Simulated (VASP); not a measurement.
# Al (P6_3/mmc) in VASP: notebook, part 3 of 3

VASP 6.6.1. The steps go on from the part before.

### 5 Single point, PBEsol

This run uses another cell than the first one, of 17.24 Å³/atom.

Input file INCAR:

```
  PREC = Accurate
  ENCUT = 520
  EDIFF = 1E-7
  ISMEAR = 0
  SIGMA = 0.15
  LREAL = False
  LASPH = True
  NELM = 80
  ALGO = Fast
  ISIF = 2
  LWAVE = False
  LCHARG = False
  GGA = PS
  NBANDS = 10
```

Input file KPOINTS:

```
regular mesh
0
Gamma
  18 18 10
```

Input file POSCAR:

```
Al
1.0
    2.9295000000      0.0000000000      0.0000000000
   -1.4647500000      2.5370214204      0.0000000000
    0.0000000000      0.0000000000      4.6382883863
Al
2
Direct
    0.6666666667      0.3333333333      0.7500000000
    0.3333333333      0.6666666667      0.2500000000
```

Potentials or basis: VASP PAW PBE potentials, release 64 (Al).

The run is started by

```bash
> cat potpaw_PBE.64/Al/POTCAR > POTCAR
> mpirun -np 1 vasp_std > vasp.out
```

OUTCAR:

```text
PREC = Accurate
   ENCUT = 520
   EDIFF = 1E-7
   ISMEAR = 0
   LREAL = False
   LASPH = True
   NELM = 80
   ISIF = 2
   GGA = PS

 ion  position               nearest neighbor table
   1  0.667  0.333  0.750-   2 2.87   2 2.87   2 2.87   2 2.87   2 2.87   2 2.87
   2  0.333  0.667  0.250-   1 2.87   1 2.87   1 2.87   1 2.87   1 2.87   1 2.87

  LATTYP: Found a hexagonal cell.
 ALAT       =     2.9295000000
 C/A-ratio  =     1.5833037673

  Lattice vectors:

 A1 = (   2.9295000000,   0.0000000000,   0.0000000000)
 A2 = (  -1.4647500000,   2.5370214204,   0.0000000000)
 A3 = (   0.0000000000,   0.0000000000,   4.6382883863)

Analysis of symmetry for initial positions (statically):
=====================================================================
 Subroutine PRICEL returns:
 Original cell was already a primitive cell.

 Routine SETGRP: Setting up the symmetry group for a
 hexagonal supercell.

 Subroutine GETGRP returns: Found 24 space group operations
 (whereof 12 operations were pure point group operations)
 out of a pool of 24 trial point group operations.
[... 173 lines left out ...]

 k-point     1 :       0.0000    0.0000    0.0000
  band No.  band energies     occupation
      1      -3.3322      2.00000
      2       3.2480      2.00000
      3       3.5554      2.00000
      4      17.2042      0.00000
      5      17.2042      0.00000
      6      17.8358      0.00000
      7      17.8358      0.00000
      8      19.6381      0.00000
      9      20.6314      0.00000
     10      22.0559      0.00000
[... 287 lines left out ...]
 k-point    24 :       0.3889    0.1111    0.0000
  band No.  band energies     occupation
      1       1.3376      2.00000
      2       3.7948      2.00000
      3       7.5932      0.35105
      4       8.1178      0.00000
      5       9.6799      0.00000
      6      10.1503      0.00000
      7      10.9919      0.00000
      8      16.1698      0.00000
      9      16.3876      0.00000
     10      17.1498      0.00000

 [... further k-points ...]

------------------------ aborting loop because EDIFF is reached ----------------------------------------

  FORCE on cell =-STRESS in cart. coord.  units (eV):
  Direction    XX          YY          ZZ          XY          YZ          ZX
  --------------------------------------------------------------------------------------
  -------------------------------------------------------------------------------------
  Total       -0.9365510     -0.9365510     -0.5182237      0.0000000     -0.0000000      0.0000000
  in kB      -43.5277917    -43.5277917    -24.0853214      0.0000000     -0.0000000      0.0000000
  external PRESSURE =     -37.0469683 kB  Pullay stress =       0.0000000 kB

 VOLUME and BASIS-vectors are now :
 -----------------------------------------------------------------------------
  energy-cutoff  :      520.00
  volume of cell :       34.47
      direct lattice vectors                 reciprocal lattice vectors
     2.929500000  0.000000000  0.000000000     0.341355180  0.197081505  0.000000000
    -1.464750000  2.537021420  0.000000000     0.000000000  0.394163010  0.000000000
     0.000000000  0.000000000  4.638288386     0.000000000  0.000000000  0.215596771

 POSITION                                       TOTAL-FORCE (eV/Angst)
 -----------------------------------------------------------------------------------
      1.46475      0.84567      3.47872         0.000000     -0.000000      0.000000
     -0.00000      1.69135      1.15957        -0.000000      0.000000      0.000000
 -----------------------------------------------------------------------------------
    total drift:                               -0.000000      0.000000     -0.000000

  FREE ENERGIE OF THE ION-ELECTRON SYSTEM (eV)
  ---------------------------------------------------
  free  energy   TOTEN  =        -8.0925032042 eV

  energy  without entropy=       -8.0812271889  energy(sigma->0) =       -8.08686520
```

OSZICAR:

```text
N       E                     dE             d eps       ncg     rms          rms(c)
DAV:   1    -0.799113185623E+00   -0.79911E+00   -0.23154E+03  4440   0.471E+02
DAV:   2    -0.799651283549E+01   -0.71974E+01   -0.69086E+01  5928   0.530E+01
DAV:   3    -0.815034444460E+01   -0.15383E+00   -0.15203E+00  5806   0.638E+00
DAV:   4    -0.815102859831E+01   -0.68415E-03   -0.68390E-03  5368   0.482E-01
DAV:   5    -0.815103440342E+01   -0.58051E-05   -0.58051E-05  5424   0.443E-02    0.184E+00
RMM:   6    -0.811582077640E+01    0.35214E-01   -0.40829E-03  4496   0.332E-01    0.106E+00
RMM:   7    -0.809256359704E+01    0.23257E-01   -0.10896E-02  4612   0.534E-01    0.156E-01
RMM:   8    -0.809249940863E+01    0.64188E-04   -0.40108E-04  4915   0.129E-01    0.241E-02
RMM:   9    -0.809250632414E+01   -0.69155E-05   -0.68509E-05  5130   0.575E-02    0.258E-02
RMM:  10    -0.809250775877E+01   -0.14346E-05   -0.80881E-06  5183   0.196E-02    0.100E-01
RMM:  11    -0.809250412358E+01    0.36352E-05   -0.20429E-06  5194   0.783E-03    0.289E-02
RMM:  12    -0.809250336498E+01    0.75860E-06   -0.57266E-07  4997   0.476E-03    0.657E-03
RMM:  13    -0.809250322922E+01    0.13575E-06   -0.10535E-07  4115   0.188E-03    0.278E-03
RMM:  14    -0.809250320420E+01    0.25022E-07   -0.32107E-08  3114   0.130E-03
   1 F= -.80925032E+01 E0= -.80868652E+01  d E =-.112760E-01
```

Run time: 70 s. Hardware: 1 thread of Intel Xeon 8259CL, shared host; peak memory 0.19 GiB.

Results:

```yaml
Free_energy: -8.0925 eV
Pressure: -3.7 GPa
Band_gap_on_the_k_mesh: zero (bands 3 and 4 overlap by 7.72 eV)
```

Stress tensor (GPa, compression positive):
```
-4.35  0.00  0.00
 0.00 -4.35  0.00
 0.00  0.00 -2.41
```

Levels at points of the mesh, in eV from the Fermi level:
```
           k point  band 1  band 2  band 3  band 4  band 5  band 6  band 7
(0.00, 0.00, 0.00)  -10.83   -4.25   -3.94    9.71    9.71   10.34   10.34
(0.50, 0.00, 0.00)   -5.34   -5.04    0.64    1.35    1.61    1.87    5.04
(0.00, 0.00, 0.50)   -9.12   -9.12    3.93    3.93   11.09   11.09   11.09
(0.50, 0.00, 0.50)   -3.83   -3.83   -3.21   -3.21    6.52    6.52    7.47
```

Caveat: the cell stands under tension; the PAW data sets were made with another functional, which shifts forces and pressure a little.

### 6 Single point, PBEsol

This run uses another cell than the first one, of 17.31 Å³/atom.

Input file INCAR:

```
PREC = Accurate
ENCUT = 520
EDIFF = 1E-6
ISMEAR = 0
SIGMA = 0.15
LREAL = False
LASPH = True
NELM = 100
ALGO = Fast
ISIF = 2
LWAVE = False
LCHARG = False
GGA = PS
NBANDS = 10
```

KPOINTS is that of step 5.

Input file POSCAR:

```
Al
1.0
    2.8896000000      0.0000000000      0.0000000000
   -1.4448000000      2.5024670068      0.0000000000
    0.0000000000      0.0000000000      4.7867000000
Al
2
Direct
    0.6666666667      0.3333333333      0.7500000000
    0.3333333333      0.6666666667      0.2500000000
```

Potentials or basis: VASP PAW PBE potentials, release 64 (Al).

The run is started by

```bash
> cat potpaw_PBE.64/Al/POTCAR > POTCAR
> mpirun -np 1 vasp_std > vasp.out
```

OUTCAR:

```text
PREC = Accurate
   ENCUT = 520
   EDIFF = 1E-6
   ISMEAR = 0
   LREAL = False
   LASPH = True
   NELM = 100
   ISIF = 2
   GGA = PS

 ion  position               nearest neighbor table
   1  0.667  0.333  0.750-   2 2.92   2 2.92   2 2.92   2 2.92   2 2.92   2 2.92
   2  0.333  0.667  0.250-   1 2.92   1 2.92   1 2.92   1 2.92   1 2.92   1 2.92

  LATTYP: Found a hexagonal cell.
 ALAT       =     2.8896000000
 C/A-ratio  =     1.6565268549

  Lattice vectors:

[... 502 lines left out ...]

------------------------ aborting loop because EDIFF is reached ----------------------------------------

  FORCE on cell =-STRESS in cart. coord.  units (eV):
  Direction    XX          YY          ZZ          XY          YZ          ZX
  --------------------------------------------------------------------------------------
  -------------------------------------------------------------------------------------
  Total       -0.8567252     -0.8567252     -0.8933673      0.0000000     -0.0000000      0.0000000
  in kB      -39.6560840    -39.6560841    -41.3521725      0.0000000     -0.0000000      0.0000000
  external PRESSURE =     -40.2214469 kB  Pullay stress =       0.0000000 kB

 VOLUME and BASIS-vectors are now :
 -----------------------------------------------------------------------------
  energy-cutoff  :      520.00
  volume of cell :       34.61
      direct lattice vectors                 reciprocal lattice vectors
     2.889600000  0.000000000  0.000000000     0.346068660  0.199802834  0.000000000
    -1.444800000  2.502467007  0.000000000     0.000000000  0.399605668  0.000000000
     0.000000000  0.000000000  4.786700000     0.000000000  0.000000000  0.208912194

 POSITION                                       TOTAL-FORCE (eV/Angst)
 -----------------------------------------------------------------------------------
      1.44480      0.83416      3.59002         0.000000      0.000000      0.000000
     -0.00000      1.66831      1.19667        -0.000000     -0.000000      0.000000
 -----------------------------------------------------------------------------------
    total drift:                                0.000000     -0.000000     -0.000000

  FREE ENERGIE OF THE ION-ELECTRON SYSTEM (eV)
  ---------------------------------------------------
  free  energy   TOTEN  =        -8.0933556683 eV

  energy  without entropy=       -8.0814872404  energy(sigma->0) =       -8.08742145
```

Wall time 61 s (1 thread of Intel Xeon 8259CL, shared host); peak memory 0.19 GiB.

What came out:

```yaml
Free_energy: -8.0934 eV
Pressure: -4.0 GPa
Band_gap_on_the_k_mesh: zero (bands 3 and 4 overlap by 7.08 eV)
```

Stress tensor (GPa, compression positive):
```
-3.97  0.00  0.00
 0.00 -3.97  0.00
 0.00  0.00 -4.14
```

Levels at points of the mesh, in eV from the Fermi level:
| k point | band 1 | band 2 | band 3 | band 4 | band 5 | band 6 | band 7 | band 8 |
| --- | --- | --- | --- | --- | --- | --- | --- | --- |
| (0.00, 0.00, 0.00) | -10.79 | -4.47 | -4.46 | 10.40 | 10.40 | 10.88 | 10.88 | 11.68 |
| (0.50, 0.00, 0.00) | -5.12 | -4.90 | 0.62 | 0.94 | 1.54 | 1.54 | 5.55 | 7.15 |
| (0.00, 0.00, 0.50) | -9.19 | -9.19 | 3.10 | 3.10 | 11.66 | 11.66 | 11.66 | 11.66 |
| (0.50, 0.00, 0.50) | -3.75 | -3.75 | -3.13 | -3.13 | 6.93 | 6.93 | 7.47 | 7.47 |

Caveat: the cell stands under tension; the PAW data sets were made with another functional, which shifts forces and pressure a little.

### 7 The runs side by side

| cell | gap on the mesh (eV) | pressure (GPa) |
| --- | --- | --- |
| a = 3.049, b = 3.049, c = 4.267 Å, angles 90.0, 90.0, 120.0°, 2 atoms | none | -1.6 |
| a = 2.850, b = 2.850, c = 4.861 Å, angles 90.0, 90.0, 120.0°, 2 atoms | none | -3.2 |
| a = 2.969, b = 2.969, c = 4.490 Å, angles 90.0, 90.0, 120.0°, 2 atoms | none | -2.9 |
| a = 2.929, b = 2.930, c = 4.638 Å, angles 90.0, 90.0, 120.0°, 2 atoms | none | -3.7 |
| a = 2.890, b = 2.890, c = 4.787 Å, angles 90.0, 90.0, 120.0°, 2 atoms | none | -4.0 |

Alike in all rows: task single point; level PBEsol; potentials or basis VASP PAW PBE potentials, release 64 (Al); no spin polarisation; k mesh 18 × 18 × 10; cutoff (eV) 520; smearing gaussian 0.15 eV.

Caveats: the PAW data sets were made with another functional, which shifts forces and pressure a little; the cell stands under tension (at least some runs); the stress differs along the axes, from -5 to 4 GPa (at least some runs).

Absolute energies hang on the potentials; compare differences alone.
